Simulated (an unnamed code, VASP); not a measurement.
**Ta in VASP and in the unnamed code**

```
Ta
1.0
    -1.62767    1.62767    1.62767
     1.62767   -1.62767    1.62767
     1.62767    1.62767   -1.62767
Ta
1
Direct
  0.00000 0.00000 0.00000
```

Alike in both runs: task single point; functional LDA; k mesh 14 × 14 × 14; occupations fermi-dirac, width 0.1 eV; no spin polarisation.

|  | VASP | unnamed code |
| --- | --- | --- |
| version | VASP 6.6.1 | unnamed code |
| potentials or method | VASP PAW LDA potentials, release 64 (Ta_pv), cutoff 520 eV | plane waves (420 eV) with PAW, scalar-relativistic |
| valence electrons in the cell | 11 | 13 |

The unnamed code gave:

```
pressure (GPa) : 0.0
```

Which values does VASP return?

Pressure (GPa): 0.9.

LDA's correlation is that of Perdew and Zunger in VASP and of Perdew and Wang (1992) in the unnamed code. VASP's potentials hold 11 valence electrons a cell and the unnamed code's 13, so a difference there can come from the potentials and not from the codes.

Spin-orbit coupling is off throughout.

How long it took:

|  | VASP | unnamed code |
| --- | --- | --- |
| wall time | not given | 0.84 s |
| run on | 1 core | 2 threads |
| processor | Intel Xeon 8259CL | Arm Neoverse V1 |
| launch command | `mpirun -np 1 vasp_std > vasp.out` | `dft run input.yaml --threads 2 --pin off --max-ram 5120MiB --backend cpu --events-out ev --progress --plain --runs-dir out` |

Each run was timed once on a host shared with other jobs, which can slow it. A time includes anything else that the run computed. The unnamed code was a development build.
